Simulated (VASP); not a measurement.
# WS2 in VASP: a series of runs

WS2 is run at these levels: PBE+D3(BJ); tasks: single point.

Program: VASP 6.6.1. These are calculated values, not measurements. Logs are shortened: lines on timing, memory, paths and dates and some standing lists are left out, and cuts for length are marked.

### Step 1. The cell of the first run

The cell holds a slab with vacuum, 3 atoms: a = 3.422 Å, b = 3.422 Å, c = 32.000 Å, α = 90.00°, β = 90.00°, γ = 120.00°.

### Step 2. Single point, PBE+D3(BJ)

File INCAR:

```
SYSTEM = WS2
ALGO = Normal
DIPOL = 0.5 0.5 0.500
EDIFF = 1E-6
ENCUT = 400
GGA = PE
GGA_COMPAT = .False.
IDIPOL = 3
ISIF = 2
ISMEAR = 0
IVDW = 12
LASPH = .True.
LCHARG = .True.
LDIPOL = .True.
LELF = .True.
LREAL = .False.
LVACPOTAV = .True.
LVHAR = .True.
LWAVE = .False.
NBANDS = 20
NELM = 120
NELMDL = -8
PREC = Accurate
SIGMA = 0.1
```

File KPOINTS:

```
k-points
0
Gamma
  15 15 1
  0 0 0
```

File POSCAR:

```
WS2
1.0
    3.4220000000      0.0000000000      0.0000000000
   -1.7110000000      2.9635389317      0.0000000000
    0.0000000000      0.0000000000     32.0000000000
W S
1 2
Direct
    0.0000000000      0.0000000000      0.5000000000
    0.3333333333      0.6666666667      0.5463281250
    0.6666666667      0.3333333333      0.4536718750
```

Potentials or basis: VASP PAW PBE potentials, release 64 (W_sv, S).

Run with:

```bash
$ cat potpaw_PBE.64/W_sv/POTCAR potpaw_PBE.64/S/POTCAR > POTCAR
$ mpirun -np 1 vasp_std > vasp.out
```

OUTCAR:

```text
SYSTEM = WS2
   EDIFF = 1E-6
   ENCUT = 400
   GGA = PE
   ISIF = 2
   ISMEAR = 0
   IVDW = 12
   LASPH = .True.
   LREAL = .False.
   NELM = 120
   NELMDL = -8
   PREC = Accurate
 IVDW          = 12

 ion  position               nearest neighbor table
   1  0.000  0.000  0.500-   2 2.47   3 2.47   2 2.47   3 2.47   3 2.47   2 2.47
   2  0.333  0.667  0.546-   1 2.47   1 2.47   1 2.47
   3  0.667  0.333  0.454-   1 2.47   1 2.47   1 2.47

  LATTYP: Found a hexagonal cell.
 ALAT       =     3.4220000000
 C/A-ratio  =     9.3512565751

  Lattice vectors:

 A1 = (   3.4220000000,   0.0000000000,   0.0000000000)
 A2 = (  -1.7110000000,   2.9635389317,   0.0000000000)
 A3 = (   0.0000000000,   0.0000000000,  32.0000000000)

Analysis of symmetry for initial positions (statically):
=====================================================================
 Subroutine PRICEL returns:
 Original cell was already a primitive cell.

 Routine SETGRP: Setting up the symmetry group for a
 hexagonal supercell.

 Subroutine GETGRP returns: Found 12 space group operations
 (whereof 12 operations were pure point group operations)
 out of a pool of 24 trial point group operations.

The static configuration has the point symmetry D_3d.

Analysis of symmetry for dynamics (positions and initial velocities):
=====================================================================
 Subroutine PRICEL returns:
 Original cell was already a primitive cell.

 Routine SETGRP: Setting up the symmetry group for a
 hexagonal supercell.

 Subroutine GETGRP returns: Found 12 space group operations
 (whereof 12 operations were pure point group operations)
 out of a pool of 24 trial point group operations.

The dynamic configuration has the point symmetry D_3d.

 Subroutine INISYM returns: Found 12 space group operations
 (whereof 12 operations are pure point group operations),
 and found     1 'primitive' translations

----------------------------------------------------------------------------------------

                                     Primitive cell

  volume of cell :     324.5194

  direct lattice vectors                    reciprocal lattice vectors
     3.422000000  0.000000000  0.000000000     0.292226768  0.168717203  0.000000000
    -1.711000000  2.963538932  0.000000000     0.000000000  0.337434406  0.000000000
     0.000000000  0.000000000 32.000000000     0.000000000  0.000000000  0.031250000

  length of vectors
     3.422000000  3.422000000 32.000000000     0.337434406  0.337434406  0.031250000

  position of ions in fractional coordinates (direct lattice)
     0.000000000  0.000000000  0.500000000
     0.333333333  0.666666667  0.546328125
     0.666666667  0.333333333  0.453671875

  ion indices of the primitive-cell ions
   primitive index   ion index
                 1           1
                 2           2
                 3           3

----------------------------------------------------------------------------------------

 KPOINTS: k-points

Automatic generation of k-mesh.
 Grid dimensions read from file:
 generate k-points for:   15   15    1

 Generating k-lattice:

  Cartesian coordinates                     Fractional coordinates (reciprocal lattice)
     0.019481785  0.011247814  0.000000000     0.066666667  0.000000000  0.000000000
     0.000000000  0.022495627  0.000000000     0.000000000  0.066666667  0.000000000
     0.000000000  0.000000000  0.031250000     0.000000000  0.000000000  1.000000000

  Length of vectors
     0.022495627  0.022495627  0.031250000

  Shift w.r.t. Gamma in fractional coordinates (k-lattice)
     0.000000000  0.000000000  0.000000000

 Subroutine IBZKPT returns following result:
 ===========================================

 Found     27 irreducible k-points:

 Following reciprocal coordinates:
            Coordinates               Weight
  0.000000  0.000000  0.000000      1.000000
  0.066667  0.000000  0.000000      6.000000
  0.133333  0.000000  0.000000      6.000000
  0.200000  0.000000  0.000000      6.000000
  0.266667  0.000000  0.000000      6.000000
  0.333333 -0.000000  0.000000      6.000000
[... 16 lines left out ...]
  0.333333  0.200000  0.000000     12.000000
  0.400000  0.200000  0.000000      6.000000
 [... further k-points ...]
   k-points           NKPTS =     27   k-points in BZ     NKDIM =     27   number of bands    NBANDS=     20
   number of dos      NEDOS =    301   number of ions     NIONS =      3
   total plane-waves  NPLWV = 120960
   dimension x,y,z NGX =    24 NGY =   24 NGZ =  210
   dimension x,y,z NGXF=    48 NGYF=   48 NGZF=  420
   ions per type =               1   2
   NGX,Y,Z   is equivalent  to a cutoff of  11.66, 11.66, 10.91 a.u.
   NGXF,Y,Z  is equivalent  to a cutoff of  23.32, 23.32, 21.82 a.u.
 SYSTEM =  WS2
   PREC   = accura    normal or accurate (medium, high low for compatibility)
   ISTART =      0    job   : 0-new  1-cont  2-samecut
   ICHARG =      2    charge: 1-file 2-atom 10-const
   ISPIN  =      1    spin polarized calculation?
   LNONCOLLINEAR =      F non collinear calculations
   LSORBIT =      F    spin-orbit coupling
   LASPH  =      T    aspherical Exc in radial PAW
   ENCUT  =  400.0 eV  29.40 Ry    5.42 a.u.   5.58  5.58 52.18*2*pi/ulx,y,z
   NELM   =    120;   NELMIN=  2; NELMDL= -8     # of ELM steps
   EDIFF  = 0.1E-05   stopping-criterion for ELM
   LREAL  =      F    real-space projection
[... 7 lines left out ...]
   TEBEG  =    0.0;   TEEND  =   0.0 temperature during run
   PSTRESS=    0.0 pullay stress
   NELECT =      26.0000    total number of electrons
   NUPDOWN=      -1.0000    fix difference up-down
   EMIN   =  10.00;   EMAX   =-10.00  energy-range for DOS
   EFERMI =   0.00;   METHOD = LEGACY
   ISMEAR =     0;   SIGMA  =   0.10  broadening in eV -4-tet -1-fermi 0-gaus
   EFERMI_NEDOS =   21; number of points for ismear=-14 and -15
   IALGO  =     38    algorithm
   IMIX   =      4    mixing-type and parameters
     AMIX     =   0.40;   BMIX     =  1.00
     AMIX_MAG =   1.60;   BMIX_MAG =  1.00
  volume/ion in A,a.u.               =     108.17       729.99
  Fermi-wavevector in a.u.,A,eV,Ry     =   0.705752  1.333679  6.776879  0.498087
  Thomas-Fermi vector in A             =   1.791349
   LORBIT       =      0    0 simple, 1 ext, 2 COOP (PROOUT), +10 PAW based schemes
   GGA     = PE    functional components
   LHFCALC =     F    Hartree Fock is set to
   AEXX    =    0.0000 exact exchange contribution
   IVDW    =    12    specifies the selected vdW correction
   LEPSILON=     F    determine dielectric tensor
   LRPA    =     F    only Hartree local field effects (RPA)
 non-spin polarized calculation
 Gauss-broadening in eV      SIGMA  =   0.10
  energy-cutoff  :      400.00
  volume of cell :      324.52
 maximum number of plane-waves:      5969
 NGX is ok and might be reduce to    24
   NGX = 11   NGY = 11   NGZ =105

 number of electron      26.0000004 magnetization

 dipolmoment           0.000000      0.000000     -0.000000 electrons x Angstroem

 Free energy of the ion-electron system (eV)
  ---------------------------------------------------
  ext. energy  EPLUGINS =         0.00000000
  ---------------------------------------------------
  free energy    TOTEN  =       -22.57247667 eV

  energy without entropy =      -22.56671365  energy(sigma->0) =      -22.56959516

 E-fermi :  -2.9394     XC(G=0):  -2.2487

 val. band max:       -3.0430583793   @ k =   0.0000   0.0000   0.0000
 cond. band min:      -2.8953260185   @ k =   0.2667   0.2667   0.0000
 fundamental gap:      0.1477323608
 Fermi energy:        -2.9394255202

 k-point     1 :       0.0000    0.0000    0.0000
  band No.  band energies     occupation
      1     -78.0487      2.00000
      2     -42.2292      2.00000
      3     -42.2292      2.00000
      4     -42.0484      2.00000
      5     -17.7449      2.00000
      6     -16.2305      2.00000
[... 12 lines left out ...]
     19       1.6830      0.00000
     20       2.0968      0.00000

 k-point     2 :       0.0667    0.0000    0.0000
  band No.  band energies     occupation
      1     -78.0485      2.00000
      2     -42.2359      2.00000
      3     -42.2308      2.00000
      4     -42.0472      2.00000
      5     -17.6841      2.00000
      6     -16.2249      2.00000
[... 12 lines left out ...]
     19       1.7764      0.00000
     20       2.1780      0.00000

 k-point     3 :       0.1333    0.0000    0.0000
  band No.  band energies     occupation
      1     -78.0478      2.00000
      2     -42.2546      2.00000
      3     -42.2353      2.00000
      4     -42.0440      2.00000
      5     -17.5074      2.00000
      6     -16.2088      2.00000
[... 12 lines left out ...]
     19       2.0382      0.00000
     20       2.4179      0.00000

 k-point     4 :       0.2000    0.0000    0.0000
  band No.  band energies     occupation
      1     -78.0468      2.00000
      2     -42.2821      2.00000
      3     -42.2419      2.00000
      4     -42.0392      2.00000
      5     -17.2340      2.00000
      6     -16.1830      2.00000
[... 12 lines left out ...]
     19       2.4351      0.00000
     20       2.8077      0.00000

 k-point     5 :       0.2667    0.0000    0.0000
  band No.  band energies     occupation
      1     -78.0456      2.00000
      2     -42.3135      2.00000
      3     -42.2494      2.00000
      4     -42.0337      2.00000
      5     -16.9015      2.00000
      6     -16.1436      2.00000
[... 12 lines left out ...]
     19       2.8664      0.00000
     20       3.3384      0.00000

 k-point     6 :       0.3333   -0.0000    0.0000
  band No.  band energies     occupation
      1     -78.0445      2.00000
      2     -42.3433      2.00000
      3     -42.2566      2.00000
      4     -42.0284      2.00000
      5     -16.5831      2.00000
      6     -16.0673      2.00000
[... 12 lines left out ...]
     19       3.1191      0.00000
     20       3.4900      0.00000

 k-point     7 :       0.4000   -0.0000    0.0000
  band No.  band energies     occupation
      1     -78.0436      2.00000
      2     -42.3665      2.00000
      3     -42.2622      2.00000
      4     -42.0242      2.00000
      5     -16.3899      2.00000
      6     -15.9135      2.00000
[... 12 lines left out ...]
     19       2.5485      0.00000
     20       4.1739      0.00000
[... 277 lines left out ...]
 k-point    20 :       0.4000    0.1333    0.0000
  band No.  band energies     occupation
      1     -78.0429      2.00000
      2     -42.3712      2.00000
      3     -42.2810      2.00000
      4     -42.0209      2.00000
      5     -16.2205      2.00000
      6     -15.7936      2.00000
[... 12 lines left out ...]
     19       2.8629      0.00000
     20       4.7810      0.00000

 k-point    21 :       0.2000    0.2000    0.0000
  band No.  band energies     occupation
      1     -78.0442      2.00000
      2     -42.3368      2.00000
      3     -42.2722      2.00000
      4     -42.0271      2.00000
      5     -16.4559      2.00000
      6     -16.1039      2.00000
[... 12 lines left out ...]
     19       3.5889      0.00000
     20       3.6643      0.00000

 k-point    22 :       0.2667    0.2000    0.0000
  band No.  band energies     occupation
      1     -78.0434      2.00000
      2     -42.3509      2.00000
      3     -42.2854      2.00000
      4     -42.0232      2.00000
      5     -16.1998      2.00000
      6     -16.0381      2.00000
[... 12 lines left out ...]
     19       3.8178      0.00000
     20       4.0000      0.00000

 k-point    23 :       0.3333    0.2000    0.0000
  band No.  band energies     occupation
      1     -78.0429      2.00000
      2     -42.3597      2.00000
      3     -42.2950      2.00000
      4     -42.0206      2.00000
      5     -16.1180      2.00000
      6     -15.8823      2.00000
[... 12 lines left out ...]
     19       3.5908      0.00000
     20       4.4598      0.00000

 k-point    24 :       0.4000    0.2000    0.0000
  band No.  band energies     occupation
      1     -78.0427      2.00000
      2     -42.3627      2.00000
      3     -42.2985      2.00000
      4     -42.0196      2.00000
      5     -16.1053      2.00000
      6     -15.8065      2.00000
[... 12 lines left out ...]
     19       3.4468      0.00000
     20       4.8938      0.00000

 [... further k-points ...]

------------------------ aborting loop because EDIFF is reached ----------------------------------------

 vacuum level on the upper side and lower side of the slab       (xc-potential included)        -0.136        -0.136

 Edisp (eV)   -0.80383

 E8    (eV) :    -0.3622

  FORCE on cell =-STRESS in cart. coord.  units (eV):
  Direction    XX          YY          ZZ          XY          YZ          ZX
  --------------------------------------------------------------------------------------
  -------------------------------------------------------------------------------------
  Total      -4.60004    -4.60004    -1.08510     0.00000    -0.00000    -0.00000
  in kB     -22.71073   -22.71073    -5.35722     0.00000    -0.00000    -0.00000
  external pressure =      -16.93 kB  Pullay stress =        0.00 kB

 VOLUME and BASIS-vectors are now :
 -----------------------------------------------------------------------------
  energy-cutoff  :      400.00
  volume of cell :      324.52
      direct lattice vectors                 reciprocal lattice vectors
     3.422000000  0.000000000  0.000000000     0.292226768  0.168717203  0.000000000
    -1.711000000  2.963538932  0.000000000     0.000000000  0.337434406  0.000000000
     0.000000000  0.000000000 32.000000000     0.000000000  0.000000000  0.031250000

 POSITION                                       TOTAL-FORCE (eV/Angst)
 -----------------------------------------------------------------------------------
      0.00000      0.00000     16.00000         0.000000      0.000000      0.000000
     -0.00000      1.97569     17.48250         0.000000      0.000000     -0.357464
      1.71100      0.98785     14.51750        -0.000000     -0.000000      0.357464
 -----------------------------------------------------------------------------------
    total drift:                                0.000000     -0.000000      0.000000

  FREE ENERGIE OF THE ION-ELECTRON SYSTEM (eV)
  ---------------------------------------------------
  free  energy   TOTEN  =       -23.3763036582 eV

  energy  without entropy=      -23.3705406423  energy(sigma->0) =      -23.37342215

 vacuum level on the upper side and lower side of the slab         2.086         2.086
```

Run time: 4.7 min. Hardware: 1 thread of Intel Xeon (Emerald Rapids), shared host; peak memory 0.4 GiB.

What came out:

* Free energy: -23.3763 eV
* Largest force: 0.357 eV/Å
* Band gap on the k mesh: zero (bands 13 and 14 overlap by 1.04 eV)
* Dispersion energy per atom: -0.268 eV
* Work function of the upper face: 5.03 eV
* Work function of the lower face: 5.03 eV

Forces in eV/Å, atoms in the order of the input:
```
W    0.000  0.000  0.000
S    0.000  0.000 -0.357
S    0.000  0.000  0.357
```

Levels at points of the mesh, in eV from the Fermi level:
| k point | band 11 | band 12 | band 13 | band 14 | band 15 | band 16 |
| --- | --- | --- | --- | --- | --- | --- |
| (0.00, 0.00, 0.00) | -1.05 | -1.05 | -0.89 | -0.89 | -0.10 | 3.36 |

Caveat: spin-orbit coupling is left out, which moves the levels of the heavy elements.

### Step 3. Single point, PBE+D3(BJ)

This run uses another cell than the first one.

File INCAR:

```
PREC = Accurate
ENCUT = 400
EDIFF = 1E-6
ISMEAR = 0
SIGMA = 0.1
LREAL = F
LASPH = T
NELM = 120
ALGO = Normal
ISIF = 2
LWAVE = F
LCHARG = F
LDIPOL = T
IDIPOL = 3
DIPOL = 0.5 0.5 0.500
GGA = PE
IVDW = 12
NBANDS = 20
GGA_COMPAT = F
NELMDL = -8
```

File KPOINTS:

```
Automatic mesh
0
Gamma
  15 15 1
```

File POSCAR:

```
WS2
1.0
    3.2530000000      0.0000000000      0.0000000000
   -1.6265000000      2.8171806385      0.0000000000
    0.0000000000      0.0000000000     32.0000000000
W S
1 2
Direct
    0.0000000000      0.0000000000      0.5000000000
    0.3333333333      0.6666666667      0.5532343750
    0.6666666667      0.3333333333      0.4467656250
```

Potentials or basis: VASP PAW PBE potentials, release 64 (W_sv, S).

Run with:

```bash
$ cat potpaw_PBE.64/W_sv/POTCAR potpaw_PBE.64/S/POTCAR > POTCAR
$ mpirun -np 1 vasp_std > vasp.out
```

OUTCAR:

```text
PREC = Accurate
   ENCUT = 400
   EDIFF = 1E-6
   ISMEAR = 0
   LREAL = F
   LASPH = T
   NELM = 120
   ISIF = 2
   GGA = PE
   IVDW = 12
   NELMDL = -8
 IVDW          = 12

 ion  position               nearest neighbor table
   1  0.000  0.000  0.500-   2 2.54   3 2.54   2 2.54   3 2.54   3 2.54   2 2.54
   2  0.333  0.667  0.553-   1 2.54   1 2.54   1 2.54
   3  0.667  0.333  0.447-   1 2.54   1 2.54   1 2.54

  LATTYP: Found a hexagonal cell.
 ALAT       =     3.2530000000
 C/A-ratio  =     9.8370734706

  Lattice vectors:

[... 753 lines left out ...]

  FORCE on cell =-STRESS in cart. coord.  units (eV):
  Direction    XX          YY          ZZ          XY          YZ          ZX
  --------------------------------------------------------------------------------------
  -------------------------------------------------------------------------------------
  Total      -4.89936    -4.89936    -6.95479     0.00000     0.00000    -0.00000
  in kB     -26.76711   -26.76711   -37.99668     0.00000     0.00000    -0.00000
  external pressure =      -30.51 kB  Pullay stress =        0.00 kB

 VOLUME and BASIS-vectors are now :
 -----------------------------------------------------------------------------
  energy-cutoff  :      400.00
  volume of cell :      293.26
      direct lattice vectors                 reciprocal lattice vectors
     3.253000000  0.000000000  0.000000000     0.307408546  0.177482407  0.000000000
    -1.626500000  2.817180639  0.000000000     0.000000000  0.354964814  0.000000000
     0.000000000  0.000000000 32.000000000     0.000000000  0.000000000  0.031250000

 POSITION                                       TOTAL-FORCE (eV/Angst)
 -----------------------------------------------------------------------------------
      0.00000      0.00000     16.00000        -0.000000     -0.000000      0.000000
     -0.00000      1.87812     17.70350         0.000000     -0.000000     -2.034617
      1.62650      0.93906     14.29650        -0.000000      0.000000      2.034617
 -----------------------------------------------------------------------------------
    total drift:                                0.000000      0.000000     -0.000000

  FREE ENERGIE OF THE ION-ELECTRON SYSTEM (eV)
  ---------------------------------------------------
  free  energy   TOTEN  =       -23.3219240631 eV

  energy  without entropy=      -23.3122269074  energy(sigma->0) =      -23.31707549

 vacuum level on the upper side and lower side of the slab         2.294         2.294
```

stdout:

```text
POSCAR found type information on POSCAR W S
 POSCAR found :  2 types and       3 ions
 scaLAPACK will be used
 LDA part: xc-table for (Slater+PW92), standard interpolation
 POSCAR, INCAR and KPOINTS ok, starting setup
 FFT: planning ... GRIDC
 FFT: planning ... GRID_SOFT
 FFT: planning ... GRID
 WAVECAR not read
 entering main loop
```

Run time: 2.4 min. Hardware: 1 thread of Intel Xeon (Emerald Rapids), shared host; peak memory 0.38 GiB.

Results:

- Free energy: -23.3219 eV
- Largest force: 2.035 eV/Å
- Band gap on the k mesh: zero (bands 13 and 14 overlap by 0.79 eV)
- Dispersion energy per atom: -0.284 eV

Forces in eV/Å, atoms in the order of the input:
```
W    0.000  0.000  0.000
S    0.000  0.000 -2.035
S    0.000  0.000  2.035
```

Caveat: spin-orbit coupling is left out, which moves the levels of the heavy elements.

The gap in the log of VASP goes by the Fermi energy; the results here count the filled bands.